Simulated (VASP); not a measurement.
MgS, 4 atoms in the cell. The cell holds layers a few Å apart, 4 atoms: a = 4.007 Å, b = 4.007 Å, c = 9.715 Å, α = 65.64°, β = 65.64°, γ = 60.00°. 

- Program: VASP 6.6.1
- Task: single point
- Functional: LDA
- Potentials or basis: VASP PAW LDA potentials, release 64 (Mg, S)
- Cutoff: 520 eV
- k mesh: 4 × 4 × 4
- Occupations: methfessel-paxton, width 0.1 eV
- Spin: no spin polarisation
- Dipole correction: no
- Further INCAR settings: ALGO = Normal; EDIFF = 1e-06; NBANDS = 16; NELMDL = -8

Potentials or basis: VASP PAW LDA potentials, release 64 (Mg, S).

The run is started by

```bash
$ cat potpaw_LDA.64/Mg/POTCAR potpaw_LDA.64/S/POTCAR > POTCAR
$ mpirun -np 1 vasp_std > vasp.out
```

Hardware: 1 thread of Intel Xeon 8481C (shared host).

Q: How long does it take, and how much memory?

A: Wall time 33 s on 1 thread of Intel Xeon 8481C (shared host), peak memory 0.2 GiB. Counts: scf iterations 18, k points 13.
